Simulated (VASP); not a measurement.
Crystal: Nb2SiO.

```
CELL_PARAMETERS angstrom
4.04183 0.00000 0.00000
-2.02091 3.50032 0.00000
0.00000 0.00000 4.91497
ATOMIC_POSITIONS crystal
Nb 0.33333 0.66667 0.00000
Nb 0.66667 0.33333 0.00000
Si 0.00000 0.00000 0.50000
O 0.00000 0.00000 0.00000
```

The cell was generated, and may not be a known phase.

| Property | Result |
| --- | --- |
| Program | VASP 6.6.1 |
| Task | relaxation of cell and atoms |
| Functional | PBE |
| Potentials or basis | VASP PAW PBE potentials, release 64 (Nb_sv, Si, O) |
| Cutoff | 600 eV |
| k mesh | 4 × 4 × 3 |
| Occupations | gaussian, width 0.15 eV |
| Spin | no spin polarisation |

At the start: pressure 11.7 GPa; volume 17.38 Å³/atom.

Question: Where does the relaxation end?

Answer: Over 13 steps the energy falls by 834.7 meV/atom and the volume is 15.90 Å³/atom (-8.5 %); space group P6/mmm (No. 191, to 0.1 Å) before and after.

The path:
```tsv
step	energy change (eV)	largest force (eV/Å)	pressure (GPa)	volume (Å³)
1	0.0000	0.0000	11.67	69.54
2	-0.6396	0.0000	-13.20	82.37
3	-0.7250	0.0000	-7.78	78.26
4	-1.6897	0.0000	-8.31	72.55
5	0.0309	0.0000	62.53	52.14
6	-2.1254	0.0000	-7.60	69.72
7	-3.2325	0.0000	2.49	61.38
8	-3.0126	0.0000	18.06	57.66
9	-3.2519	0.0000	5.07	60.52
10	-3.2920	0.0000	2.58	63.41
11	-3.3243	0.0000	3.38	62.35
12	-3.3012	0.0000	-4.60	65.73
13	-3.3389	0.0000	0.08	63.62
```

Final structure:
```
Nb Si O
1.0
     4.74143    0.00000    0.00000
    -2.37072    4.10620    0.00000
     0.00000    0.00000    3.26752
Nb Si O
2 1 1
Direct
  0.33333 0.66667 0.00000
  0.66667 0.33333 0.00000
  0.00000 0.00000 0.50000
  0.00000 0.00000 0.00000
```

Caveat: the k points lie up to 0.64 Å⁻¹ apart in the final cell; a cell axis changed by over 15 % at a fixed basis, so the end point is rough.

Cost: the PBE cell relaxation behind this (4 atoms in its input) needed 3.3 min (wall time) on one MPI rank of Intel Xeon (Emerald Rapids). The command was `mpirun -np 1 vasp_std > vasp.out`. The host was shared with other jobs.
